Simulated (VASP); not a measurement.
# Ba2ZnP2 (P4/mmm) in VASP: single point with PBE

Aim: the single point of Ba2ZnP2 with PBE.

Program: VASP 6.6.1. These are calculated values, not measurements. Logs are shortened: lines on timing, memory, paths and dates and some standing lists are left out, and cuts for length are marked.

## (1) The cell of the first run

It takes space group P4/mmm (No. 123, tetragonal). Conventional cell: a = 6.428 Å, b = 6.428 Å, c = 4.576 Å, α = 90.00°, β = 90.00°, γ = 90.00°. Ba (site symmetry mmm) has 4 P at 3.21 Å and 4 Zn at 3.95 Å within 4.2 Å. Within 3.0 Å of Zn (site symmetry 4/mmm) lie 2 P at 2.29 Å. Within 4.2 Å of P (site symmetry 4/mmm) lie 4 Ba at 3.21 Å. P (site symmetry 4/mmm) has 2 Zn at 2.29 Å within 3.0 Å.

The cell was generated, and may not be a known phase.

## (2) Single point, PBE

INCAR

```
ALGO = Normal
EDIFF = 1E-6
ENCUT = 500
GGA = PE
GGA_COMPAT = F
ISIF = 2
ISMEAR = 0
LASPH = T
LCHARG = F
LREAL = F
LWAVE = F
NBANDS = 29
NELM = 120
PREC = Accurate
SIGMA = 0.2
```

KPOINTS

```
k-points
0
Gamma
  3 3 4
```

POSCAR

```
Ba2ZnP2
1.0
    6.4275773228      0.0000000000      0.0000000000
    0.0000000000      6.4275773228      0.0000000000
    0.0000000000      0.0000000000      4.5760991712
Ba Zn P
2 1 2
Direct
    0.0000000000      0.5000000000      0.5000000000
    0.5000000000      0.0000000000      0.5000000000
    0.0000000000      0.0000000000      0.0000000000
    0.5000000000      0.5000000000      0.5000000000
    0.0000000000      0.0000000000      0.5000000000
```

Potentials or basis: VASP PAW PBE potentials, release 64 (Ba_sv, Zn, P).

Started as:

```
$ cat potpaw_PBE.64/Ba_sv/POTCAR potpaw_PBE.64/Zn/POTCAR potpaw_PBE.64/P/POTCAR > POTCAR
$ mpirun -np 1 vasp_std > vasp.out
```

OUTCAR:

```text
EDIFF = 1E-6
   ENCUT = 500
   GGA = PE
   ISIF = 2
   ISMEAR = 0
   LASPH = T
   LREAL = F
   NELM = 120
   PREC = Accurate

 ion  position               nearest neighbor table
   1  0.000  0.500  0.500-   4 3.21   5 3.21   5 3.21   4 3.21   2 4.54   2 4.54   2 4.54   2 4.54

   2  0.500  0.000  0.500-   4 3.21   5 3.21   4 3.21   5 3.21   1 4.54   1 4.54   1 4.54   1 4.54

   3  0.000  0.000  0.000-   5 2.29   5 2.29
   4  0.500  0.500  0.500-   1 3.21   2 3.21   2 3.21   1 3.21
   5  0.000  0.000  0.500-   3 2.29   3 2.29   1 3.21   2 3.21   1 3.21   2 3.21

  LATTYP: Found a simple tetragonal cell.
 ALAT       =     6.4275773228
 C/A-ratio  =     0.7119477435

  Lattice vectors:

 A1 = (   6.4275773228,   0.0000000000,   0.0000000000)
 A2 = (   0.0000000000,   6.4275773228,   0.0000000000)
 A3 = (   0.0000000000,   0.0000000000,   4.5760991712)

Analysis of symmetry for initial positions (statically):
=====================================================================
 Subroutine PRICEL returns:
 Original cell was already a primitive cell.

 Routine SETGRP: Setting up the symmetry group for a
 simple tetragonal supercell.

 Subroutine GETGRP returns: Found 16 space group operations
 (whereof 16 operations were pure point group operations)
 out of a pool of 16 trial point group operations.

The static configuration has the point symmetry D_4h.

Analysis of symmetry for dynamics (positions and initial velocities):
=====================================================================
 Subroutine PRICEL returns:
 Original cell was already a primitive cell.

 Routine SETGRP: Setting up the symmetry group for a
 simple tetragonal supercell.

 Subroutine GETGRP returns: Found 16 space group operations
 (whereof 16 operations were pure point group operations)
 out of a pool of 16 trial point group operations.

The dynamic configuration has the point symmetry D_4h.

 Subroutine INISYM returns: Found 16 space group operations
 (whereof 16 operations are pure point group operations),
 and found     1 'primitive' translations

----------------------------------------------------------------------------------------

                                     Primitive cell

  volume of cell :     189.0558

  direct lattice vectors                    reciprocal lattice vectors
     6.427577323  0.000000000  0.000000000     0.155579614  0.000000000  0.000000000
[... 76 lines left out ...]
   EDIFF  = 0.1E-05   stopping-criterion for ELM
   LREAL  =      F    real-space projection
   EDIFFG = 0.1E-04   stopping-criterion for IOM
   NSW    =      0    number of steps for IOM
   IBRION =     -1    ionic relax: 0-MD 1-quasi-New 2-CG
   NFREE  =      0    steps in history (QN), initial steepest desc. (CG)
   ISIF   =      2    stress and relaxation
   ISYM   =      2    0-nonsym 1-usesym 2-fastsym
   POTIM  = 0.5000    time-step for ionic-motion
   TEBEG  =    0.0;   TEEND  =   0.0 temperature during run
   PSTRESS=    0.0 pullay stress
   NELECT =      42.0000    total number of electrons
   NUPDOWN=      -1.0000    fix difference up-down
   EMIN   =  10.00;   EMAX   =-10.00  energy-range for DOS
   EFERMI =   0.00;   METHOD = LEGACY
   ISMEAR =     0;   SIGMA  =   0.20  broadening in eV -4-tet -1-fermi 0-gaus
   EFERMI_NEDOS =   21; number of points for ismear=-14 and -15
   IALGO  =     38    algorithm
   IMIX   =      4    mixing-type and parameters
     AMIX     =   0.40;   BMIX     =  1.00
     AMIX_MAG =   1.60;   BMIX_MAG =  1.00
  volume/ion in A,a.u.               =      37.81       255.16
  Fermi-wavevector in a.u.,A,eV,Ry     =   0.991504  1.873671 13.375625  0.983081
  Thomas-Fermi vector in A             =   2.123250
   LORBIT       =      0    0 simple, 1 ext, 2 COOP (PROOUT), +10 PAW based schemes
   GGA     = PE    functional components
   LHFCALC =     F    Hartree Fock is set to
   AEXX    =    0.0000 exact exchange contribution
   IVDW    =     0    specifies the selected vdW correction
   LEPSILON=     F    determine dielectric tensor
   LRPA    =     F    only Hartree local field effects (RPA)
 non-spin polarized calculation
 Gauss-broadening in eV      SIGMA  =   0.20
  energy-cutoff  :      500.00
  volume of cell :      189.06
 maximum number of plane-waves:      4832
 NGX is ok and might be reduce to    48

 number of electron      42.0000014 magnetization

 Free energy of the ion-electron system (eV)
  ---------------------------------------------------
  ext. energy  EPLUGINS =         0.00000000
  ---------------------------------------------------
  free energy    TOTEN  =       -17.69051966 eV

  energy without entropy =      -17.63006305  energy(sigma->0) =      -17.66029135

 E-fermi :   1.7463     XC(G=0):  -7.8828

 val. band max:        1.6980838832   @ k =   0.0000   0.0000   0.0000
 cond. band min:       1.7923932622   @ k =   0.0000   0.0000   0.2500
 fundamental gap:      0.0943093790
 Fermi energy:         1.7463205316

 k-point     1 :       0.0000    0.0000    0.0000
  band No.  band energies     occupation
      1     -26.1802      2.00000
      2     -26.1548      2.00000
      3     -11.5408      2.00000
      4     -11.4973      2.00000
      5     -11.4920      2.00000
      6     -11.4920      2.00000
[... 277 lines left out ...]
     28       5.3428      0.00000
     29       6.6703      0.00000

------------------------ aborting loop because EDIFF is reached ----------------------------------------

  FORCE on cell =-STRESS in cart. coord.  units (eV):
  Direction    XX          YY          ZZ          XY          YZ          ZX
  --------------------------------------------------------------------------------------
  -------------------------------------------------------------------------------------
  Total        0.3296699      0.3296699     -0.2160627      0.0000000      0.0000000     -0.0000000
  in kB        2.7938294      2.7938294     -1.8310502      0.0000000      0.0000000     -0.0000000
  external PRESSURE =       1.2522029 kB  Pullay stress =       0.0000000 kB

 VOLUME and BASIS-vectors are now :
 -----------------------------------------------------------------------------
  energy-cutoff  :      500.00
  volume of cell :      189.06
      direct lattice vectors                 reciprocal lattice vectors
     6.427577323  0.000000000  0.000000000     0.155579614  0.000000000  0.000000000
     0.000000000  6.427577323  0.000000000     0.000000000  0.155579614  0.000000000
     0.000000000  0.000000000  4.576099171     0.000000000  0.000000000  0.218526733

 POSITION                                       TOTAL-FORCE (eV/Angst)
 -----------------------------------------------------------------------------------
      0.00000      3.21379      2.28805         0.000000      0.000000      0.000000
      3.21379      0.00000      2.28805         0.000000      0.000000      0.000000
      0.00000      0.00000      0.00000         0.000000      0.000000      0.000000
      3.21379      3.21379      2.28805         0.000000      0.000000      0.000000
      0.00000      0.00000      2.28805         0.000000      0.000000      0.000000
 -----------------------------------------------------------------------------------
    total drift:                                0.000000      0.000000     -0.000000

  FREE ENERGIE OF THE ION-ELECTRON SYSTEM (eV)
  ---------------------------------------------------
  free  energy   TOTEN  =       -17.6905196575 eV

  energy  without entropy=      -17.6300630477  energy(sigma->0) =      -17.66029135
```

stdout:

```text
POSCAR found type information on POSCAR BaZnP
 POSCAR found :  3 types and       5 ions
 scaLAPACK will be used
 LDA part: xc-table for (Slater+PW92), standard interpolation
 POSCAR, INCAR and KPOINTS ok, starting setup
 FFT: planning ... GRIDC
 FFT: planning ... GRID_SOFT
 FFT: planning ... GRID
 WAVECAR not read
 entering main loop
```

Wall time 33 s (1 thread of Intel Xeon 8481C, shared host); peak memory 0.29 GiB.

Results:

| Item | Value |
| --- | --- |
| Free energy | -17.6905 eV |
| Pressure | 0.1 GPa |
| Band gap on the k mesh | zero (bands 21 and 22 overlap by 0.10 eV) |

Stress tensor (GPa, compression positive):
```
 0.28  0.00  0.00
 0.00  0.28  0.00
 0.00  0.00 -0.18
```

Levels at points of the mesh, in eV from the Fermi level:
| k point | band 17 | band 18 | band 19 | band 20 | band 21 | band 22 | band 23 | band 24 | band 25 | band 26 |
| --- | --- | --- | --- | --- | --- | --- | --- | --- | --- | --- |
| (0.00, 0.00, 0.00) | -1.76 | -1.76 | -1.50 | -0.05 | -0.05 | 0.42 | 0.95 | 1.27 | 1.78 | 2.84 |
| (0.00, 0.00, 0.50) | -0.90 | -0.86 | -0.86 | -0.21 | -0.21 | 0.17 | 0.17 | 1.34 | 2.55 | 2.55 |

Caveat: semilocal functionals underestimate gaps, and a narrow one can read as zero; spin-orbit coupling is left out, which moves the levels of the heavy elements.

The gap in the log of VASP goes by the Fermi energy; the results here count the filled bands.